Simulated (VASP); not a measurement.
A run of VASP 6.6.1 is set up as follows.

INCAR

```
SYSTEM = CoSi
PREC = Accurate ; ENCUT = 600
EDIFF = 1E-7 ; ISMEAR = 0
SIGMA = 0.1 ; LREAL = .FALSE.
LASPH = .TRUE. ; NELM = 120
ALGO = Normal ; ISIF = 3
LWAVE = .FALSE. ; LCHARG = .FALSE.
GGA = PE ; IBRION = 2
NSW = 100 ; EDIFFG = -0.01
GGA_COMPAT = .FALSE. ; NELMIN = 4
```

The input KPOINTS:

```
regular mesh
0
G
  8 8 8
  0 0 0
```

File POSCAR:

```
CoSi
1.0
    4.4380002000      0.0000000000      0.0000000000
    0.0000000000      4.4380002000      0.0000000000
    0.0000000000      0.0000000000      4.4380002000
Co Si
4 4
Direct
    0.1399999900      0.1399999900      0.1399999900
    0.3600000100      0.8600000100      0.6399999900
    0.6399999900      0.3600000100      0.8600000100
    0.8600000100      0.6399999900      0.3600000100
    0.8429999900      0.8429999900      0.8429999900
    0.6570000100      0.1570000100      0.3429999900
    0.3429999900      0.6570000100      0.1570000100
    0.1570000100      0.3429999900      0.6570000100
```

Potentials or basis: VASP PAW PBE potentials, release 64 (Co, Si).

The run is started by

```bash
$ cat potpaw_PBE.64/Co/POTCAR potpaw_PBE.64/Si/POTCAR > POTCAR
$ mpirun -np 1 vasp_std > vasp.out
```

Problem. Predict the relaxed volume.

Solution. 10.86 Å³/atom.

Problem. What does it give for the space group after relaxing (to 0.1 Å)?

Solution. P2_13 (No. 198).

Problem. Predict the band gap on the k mesh.

Solution. Zero (bands 26 and 27 overlap by 0.21 eV).

Problem. Estimate the relaxed cell.

Solution. a = 4.430 Å, b = 4.430 Å, c = 4.430 Å, α = 90.00°, β = 90.00°, γ = 90.00°.

Final structure:
```xyz
8
Lattice="4.4295 0.0000 0.0000 0.0000 4.4295 0.0000 0.0000 0.0000 4.4295" Properties=species:S:1:pos:R:3 pbc="T T T"
Co    0.6427    0.6427    0.6427
Co    1.5720    3.7868    2.8575
Co    2.8575    1.5720    3.7868
Co    3.7868    2.8575    1.5720
Si    3.7349    3.7349    3.7349
Si    2.9094    0.6946    1.5201
Si    1.5201    2.9094    0.6946
Si    0.6946    1.5201    2.9094
```

Caveat: the run has no spin polarisation. Spin polarisation is off, so any magnetic state and its effect on volume and gap are missing.

A run of the PBE cell relaxation behind this (8 atoms in its input) took 6.7 min (wall time) on one MPI rank of AMD EPYC 9R45 (Zen 5). The host was shared with other jobs, which can slow a run.
